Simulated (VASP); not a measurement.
# SiRu2 (P-6m2) in VASP: single point with PBE

Aim: the single point of SiRu2 with PBE.

Everything below comes from runs of VASP 6.6.1. Logs are shortened: lines on timing, memory, paths and dates and some standing lists are left out, and cuts for length are marked.

## Step 1: The cell of the first run

Symmetry: P-6m2, No. 187, hexagonal system. The conventional cell has a = 3.311 Å, b = 3.311 Å, c = 5.197 Å, α = 90.00°, β = 90.00°, γ = 120.00°. Within 3.2 Å of Si (site symmetry -6m2) lie 6 Ru at 2.45 Å. Ru (site symmetry 3m) has 1 Ru at 2.14 Å and 3 Si at 2.45 Å within 2.8 Å.

## Step 2: Single point, PBE

Contents of INCAR:

```
  PREC = Accurate
  ENCUT = 520
  EDIFF = 1E-6
  ISMEAR = 0
  SIGMA = 0.1
  LREAL = False
  LASPH = True
  NELM = 80
  ALGO = Normal
  ISIF = 2
  LWAVE = False
  LCHARG = False
  GGA = PE
  NBANDS = 23
```

Contents of KPOINTS:

```
regular mesh
0
Gamma
  6 6 4
```

Contents of POSCAR:

```
SiRu2
1.0
    3.3107035600      0.0000000000      0.0000000000
   -1.6553517800      2.8671533900      0.0000000000
    0.0000000000      0.0000000000      5.1966848700
Si Ru
1 2
Direct
    0.6666666700      0.3333333300      0.5000000000
    0.3333333300      0.6666666700      0.2056766900
    0.3333333300      0.6666666700      0.7943233100
```

Potentials or basis: VASP PAW PBE potentials, release 64 (Si, Ru_pv).

The run is started by

```sh
cat potpaw_PBE.64/Si/POTCAR potpaw_PBE.64/Ru_pv/POTCAR > POTCAR
mpirun -np 1 vasp_std > vasp.out
```

OUTCAR:

```text
PREC = Accurate
   ENCUT = 520
   EDIFF = 1E-6
   ISMEAR = 0
   LREAL = False
   LASPH = True
   NELM = 80
   ISIF = 2
   GGA = PE

 ion  position               nearest neighbor table
   1  0.667  0.333  0.500-   2 2.45   3 2.45   2 2.45   3 2.45   2 2.45   3 2.45
   2  0.333  0.667  0.206-   3 2.14   1 2.45   1 2.45   1 2.45   3 3.06
   3  0.333  0.667  0.794-   2 2.14   1 2.45   1 2.45   1 2.45   2 3.06

  LATTYP: Found a hexagonal cell.
 ALAT       =     3.3107035600
 C/A-ratio  =     1.5696617881

  Lattice vectors:

 A1 = (   3.3107035600,   0.0000000000,   0.0000000000)
 A2 = (  -1.6553517800,   2.8671533900,   0.0000000000)
 A3 = (   0.0000000000,   0.0000000000,   5.1966848700)

Analysis of symmetry for initial positions (statically):
=====================================================================
 Subroutine PRICEL returns:
 Original cell was already a primitive cell.

 Routine SETGRP: Setting up the symmetry group for a
 hexagonal supercell.

 Subroutine GETGRP returns: Found 12 space group operations
 (whereof 12 operations were pure point group operations)
 out of a pool of 24 trial point group operations.

The static configuration has the point symmetry D_3h.

Analysis of symmetry for dynamics (positions and initial velocities):
=====================================================================
 Subroutine PRICEL returns:
 Original cell was already a primitive cell.

 Routine SETGRP: Setting up the symmetry group for a
 hexagonal supercell.

 Subroutine GETGRP returns: Found 12 space group operations
 (whereof 12 operations were pure point group operations)
 out of a pool of 24 trial point group operations.

The dynamic configuration has the point symmetry D_3h.

 Subroutine INISYM returns: Found 12 space group operations
 (whereof 12 operations are pure point group operations),
 and found     1 'primitive' translations

----------------------------------------------------------------------------------------

                                     Primitive cell

  volume of cell :      49.3285

  direct lattice vectors                    reciprocal lattice vectors
     3.310703560  0.000000000  0.000000000     0.302050601  0.174388996  0.000000000
    -1.655351780  2.867153390  0.000000000     0.000000000  0.348777991  0.000000000
     0.000000000  0.000000000  5.196684870     0.000000000  0.000000000  0.192430371

  length of vectors
     3.310703560  3.310703562  5.196684870     0.348777992  0.348777991  0.192430371

[... 77 lines left out ...]
   NELM   =     80;   NELMIN=  2; NELMDL= -5     # of ELM steps
   EDIFF  = 0.1E-05   stopping-criterion for ELM
   LREAL  =      F    real-space projection
   EDIFFG = 0.1E-04   stopping-criterion for IOM
   NSW    =      0    number of steps for IOM
   IBRION =     -1    ionic relax: 0-MD 1-quasi-New 2-CG
   NFREE  =      0    steps in history (QN), initial steepest desc. (CG)
   ISIF   =      2    stress and relaxation
   ISYM   =      2    0-nonsym 1-usesym 2-fastsym
   POTIM  = 0.5000    time-step for ionic-motion
   TEBEG  =    0.0;   TEEND  =   0.0 temperature during run
   PSTRESS=    0.0 pullay stress
   NELECT =      32.0000    total number of electrons
   NUPDOWN=      -1.0000    fix difference up-down
   EMIN   =  10.00;   EMAX   =-10.00  energy-range for DOS
   EFERMI =   0.00;   METHOD = LEGACY
   ISMEAR =     0;   SIGMA  =   0.10  broadening in eV -4-tet -1-fermi 0-gaus
   EFERMI_NEDOS =   21; number of points for ismear=-14 and -15
   IALGO  =     38    algorithm
   IMIX   =      4    mixing-type and parameters
     AMIX     =   0.40;   BMIX     =  1.00
     AMIX_MAG =   1.60;   BMIX_MAG =  1.00
  volume/ion in A,a.u.               =      16.44       110.96
  Fermi-wavevector in a.u.,A,eV,Ry     =   1.417182  2.678086 27.326006  2.008405
  Thomas-Fermi vector in A             =   2.538439
   LORBIT       =      0    0 simple, 1 ext, 2 COOP (PROOUT), +10 PAW based schemes
   GGA     = PE    functional components
   LHFCALC =     F    Hartree Fock is set to
   AEXX    =    0.0000 exact exchange contribution
   IVDW    =     0    specifies the selected vdW correction
   LEPSILON=     F    determine dielectric tensor
   LRPA    =     F    only Hartree local field effects (RPA)
 non-spin polarized calculation
 Gauss-broadening in eV      SIGMA  =   0.10
  energy-cutoff  :      520.00
  volume of cell :       49.33
 maximum number of plane-waves:      1339
 NGX is ok and might be reduce to    28
   NGX = 13   NGY = 13   NGZ = 19

 number of electron      32.0000004 magnetization

 Free energy of the ion-electron system (eV)
  ---------------------------------------------------
  ext. energy  EPLUGINS =         0.00000000
  ---------------------------------------------------
  free energy    TOTEN  =       -22.21855914 eV

  energy without entropy =      -22.19380674  energy(sigma->0) =      -22.20618294

 E-fermi :   8.8670     XC(G=0): -11.9650

 val. band max:        8.8447008367   @ k =   0.3333  -0.0000   0.5000
 cond. band min:       8.8726248261   @ k =   0.3333   0.1667   0.0000
 fundamental gap:      0.0279239894
 Fermi energy:         8.8670398027

 k-point     1 :       0.0000    0.0000    0.0000
  band No.  band energies     occupation
      1     -35.1121      2.00000
      2     -33.6016      2.00000
      3     -33.6016      2.00000
      4     -33.3449      2.00000
      5     -33.3449      2.00000
      6     -33.1118      2.00000
[... 535 lines left out ...]
     22      12.9436      0.00000
     23      19.5319      0.00000

------------------------ aborting loop because EDIFF is reached ----------------------------------------

  FORCE on cell =-STRESS in cart. coord.  units (eV):
  Direction    XX          YY          ZZ          XY          YZ          ZX
  --------------------------------------------------------------------------------------
  -------------------------------------------------------------------------------------
  Total       -4.4381987     -4.4381987      9.4886363      0.0000000     -0.0000000      0.0000000
  in kB     -144.1516834   -144.1516837    308.1887480      0.0000000     -0.0000000      0.0000000
  external PRESSURE =       6.6284603 kB  Pullay stress =       0.0000000 kB

 VOLUME and BASIS-vectors are now :
 -----------------------------------------------------------------------------
  energy-cutoff  :      520.00
  volume of cell :       49.33
      direct lattice vectors                 reciprocal lattice vectors
     3.310703560  0.000000000  0.000000000     0.302050601  0.174388996  0.000000000
    -1.655351780  2.867153390  0.000000000     0.000000000  0.348777991  0.000000000
     0.000000000  0.000000000  5.196684870     0.000000000  0.000000000  0.192430371

 POSITION                                       TOTAL-FORCE (eV/Angst)
 -----------------------------------------------------------------------------------
      1.65535      0.95572      2.59834        -0.000000      0.000000      0.000000
     -0.00000      1.91144      1.06884        -0.000000     -0.000000      4.161185
     -0.00000      1.91144      4.12785         0.000000     -0.000000     -4.161185
 -----------------------------------------------------------------------------------
    total drift:                                0.000041     -0.000024     -0.000000

  FREE ENERGIE OF THE ION-ELECTRON SYSTEM (eV)
  ---------------------------------------------------
  free  energy   TOTEN  =       -22.2185591412 eV

  energy  without entropy=      -22.1938067350  energy(sigma->0) =      -22.20618294
```

OSZICAR:

```text
N       E                     dE             d eps       ncg     rms          rms(c)
DAV:   1     0.302817179377E+03    0.30282E+03   -0.18984E+04   966   0.141E+03
DAV:   2    -0.165484308176E+02   -0.31937E+03   -0.30485E+03  1057   0.419E+02
DAV:   3    -0.234197304122E+02   -0.68713E+01   -0.67622E+01  1169   0.657E+01
DAV:   4    -0.234886400467E+02   -0.68910E-01   -0.68888E-01  1193   0.627E+00
DAV:   5    -0.234900112337E+02   -0.13712E-02   -0.13711E-02  1271   0.801E-01    0.172E+01
DAV:   6    -0.224008932799E+02    0.10891E+01   -0.65619E+00  1085   0.215E+01    0.517E+00
DAV:   7    -0.222377682363E+02    0.16313E+00   -0.74169E-01  1057   0.832E+00    0.415E+00
DAV:   8    -0.222197308957E+02    0.18037E-01   -0.43062E-02  1043   0.159E+00    0.491E-01
DAV:   9    -0.222184852327E+02    0.12457E-02   -0.41969E-03  1156   0.589E-01    0.205E-01
DAV:  10    -0.222185520342E+02   -0.66801E-04   -0.43117E-04  1190   0.164E-01    0.838E-02
DAV:  11    -0.222185595226E+02   -0.74885E-05   -0.30832E-05  1185   0.479E-02    0.102E-02
DAV:  12    -0.222185591412E+02    0.38142E-06   -0.29473E-06  1036   0.146E-02
   1 F= -.22218559E+02 E0= -.22206183E+02  d E =-.247524E-01
```

Wall time 42 s (1 thread of Intel Xeon 8259CL, shared host); peak memory 0.18 GiB.

Results:

| Item | Value |
| --- | --- |
| Free energy | -22.2186 eV |
| Pressure | 0.7 GPa |
| Largest force | 4.161 eV/Å |
| Band gap on the k mesh | zero (band 16 reaches 9.54 eV, above the bottom of band 17 at 8.14 eV) |

Forces on the atoms (eV/Å):
```
Si   0.000  0.000  0.000
Ru   0.000  0.000  4.161
Ru   0.000  0.000 -4.161
```

Levels at points of the mesh, in eV from the Fermi level:
```
           k point  band 14  band 15  band 16  band 17  band 18  band 19
(0.00, 0.00, 0.00)    -1.26    -1.25    -1.25     0.81     0.81     3.16
(0.50, 0.00, 0.00)    -0.36    -0.31     0.17     0.66     1.89     3.39
(0.00, 0.00, 0.50)    -2.05    -1.96    -1.96    -0.56    -0.56     3.18
(0.50, 0.00, 0.50)    -1.97    -0.53    -0.25     0.35     1.67     2.75
```

Caveat: the k points lie up to 0.37 Å⁻¹ apart; forces of over 1 eV/Å act on the atoms, so gaps and moduli don't describe the material at rest.
